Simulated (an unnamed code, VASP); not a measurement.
**Two plane-wave programs on MgS**

```
CELL_PARAMETERS angstrom
4.02514 0.00000 0.00000
-2.01257 3.48588 0.00000
0.00000 0.00000 6.42675
ATOMIC_POSITIONS crystal
Mg 0.66667 0.33333 0.49672
Mg 0.33333 0.66667 0.99672
S 0.66667 0.33333 0.87828
S 0.33333 0.66667 0.37828
```

Alike in both runs: functional PBEsol; k mesh 6 × 6 × 4; occupations gaussian, width 0.02 eV; no spin polarisation.

The unnamed code relaxed the structure, and its values are those at the end. VASP's run is a single point on that final structure, the one shown.

|  | VASP | unnamed code |
| --- | --- | --- |
| version | VASP 6.6.1 | unnamed code |
| potentials or method | VASP PAW PBE potentials, release 64 (Mg, S), cutoff 520 eV | scalar-relativistic, plane waves, PAW |
| valence electrons in the cell | 16 | 32 |

```tsv
	VASP	unnamed code	unnamed code less VASP
gap on the k mesh at the Fermi level (eV)	3.32	3.31	-0.002
least direct gap on the mesh (eV)	3.32	3.31	-0.002
pressure (GPa)	-0.1	0.0	+0.09
rms of the force components (eV/Å)	0.004	0.004	+0.0002
```

VASP's potentials were made for PBE, not for PBEsol. VASP's potentials hold 16 valence electrons a cell and the unnamed code's 32, so a difference there can come from the potentials and not from the codes.

Run times:

- unnamed code: 16 s of wall time on 1 thread of an Arm Neoverse V2, started by `dft run input.yaml --threads 1 --pin off --max-ram 2560MiB --backend cpu --events-out ev --progress --plain --runs-dir out`.

Each run was timed once on a shared host, so it is rough. The unnamed code's time covers its whole relaxation, of 5 steps. The unnamed code was a development build.
